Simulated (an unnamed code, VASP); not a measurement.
# NiO in VASP and in the unnamed code

The input POSCAR:

```
NiO
1.0
    0.0000000000      2.2406300000      2.2406300000
    2.2406300000      0.0000000000      2.2406300000
    2.2406300000      2.2406300000      0.0000000000
Ni O
1 1
Direct
    0.0000000000      0.0000000000      0.0000000000
    0.7500000000      0.7500000000      0.7500000000
```

Contents of INCAR.step1:

```
PREC = Accurate ; ENCUT = 600
EDIFF = 1E-5 ; ISMEAR = -1
SIGMA = 0.05 ; LREAL = F
LASPH = T ; NELM = 150
ALGO = Normal ; LWAVE = T
LCHARG = F ; ISPIN = 2
MAGMOM = 1 0 ; LORBIT = 11
LMAXMIX = 4 ; GGA = PE
NBANDS = 19
```

INCAR.step2

```
PREC = Accurate ; ENCUT = 600
EDIFF = 1E-6 ; ISMEAR = -1
SIGMA = 0.05 ; LREAL = F
LASPH = T ; NELM = 150
ALGO = Normal ; ISIF = 3
LWAVE = F ; LCHARG = F
ISPIN = 2 ; MAGMOM = 1 0
LORBIT = 11 ; LMAXMIX = 4
GGA = PE ; LHFCALC = T
HFSCREEN = 0.2079 ; PRECFOCK = Normal
IBRION = 2 ; NSW = 60
EDIFFG = -0.01 ; ISTART = 1
```

File KPOINTS:

```
regular mesh
0
Gamma
  5 5 5
```

The input input:

```
crystal:
  lattice:
    - [0.0, 2.24063, 2.24063]
    - [2.24063, 0.0, 2.24063]
    - [2.24063, 2.24063, 0.0]
  atoms:
    - { symbol: Ni, position: [0.0, 0.0, 0.0], spin: 1.0 }
    - { symbol: O, position: [0.75, 0.75, 0.75] }
hamiltonian:
  xc: hse06
  pseudopotentials: { kind: paw }
magnetization:
  spin_polarized: true
kpoints:
  mp_grid: { grid: [5, 5, 5] }
scf:
  occupations: { method: fermi_dirac, width: 0.05 }
output:
  forces: true
  stress: true
  eigenvalues: true
relax:
  f_tol: 0.01
  max_steps: 40
  cell: { stress_tol: 0.05 }
```

Alike in both runs: task relaxation of cell and atoms; functional HSE06; k mesh 5 × 5 × 5; occupations fermi-dirac, width 0.05 eV; collinear spin.

```csv
,VASP,unnamed code
version,VASP 6.6.1,unnamed code
potentials or method,"VASP PAW PBE potentials, release 64 (Ni, O)",unnamed-code PAW
plane-wave cutoff (eV),600,420
valence electrons in the cell,16,24
```

```tsv
	VASP	unnamed code	unnamed code less VASP
gap on the k mesh at the Fermi level, each at its own relaxed structure (eV)	none	none	-
net moment per atom (μB)	1.00	1.00	0.000
size of the moment on the site where the two differ most (μB)	1.65	1.67	+0.015
relaxed volume (Å³/atom)	10.99	10.98	-0.012
relaxed length of the cell vector where the two differ most in proportion (Å)	3.144	3.143	-0.0011
```

Site moments also hang on the region over which each program counts them. A gap of «none» marks a metal or a gap that the smearing closes. VASP's potentials hold 16 valence electrons a cell and the unnamed code's 24, so a difference there can come from the potentials and not from the codes.

The k mesh is coarse, so the values compare programs but aren't converged. Noted on the unnamed code's run: the magnetic or orbital state may not be the lowest; the plane-wave basis is chosen anew once the cell has moved, so the energies of steps on either side of that aren't comparable.

Time and hardware:

- unnamed code: 97 s of wall time on 1 NVIDIA H100 GPU, with 2 threads of an AMD EPYC 7R13 (Zen 3).

Each time is that of a single run on a shared host, so it is rough. The unnamed code's time covers its whole relaxation, of 7 steps. The unnamed code was a development build.
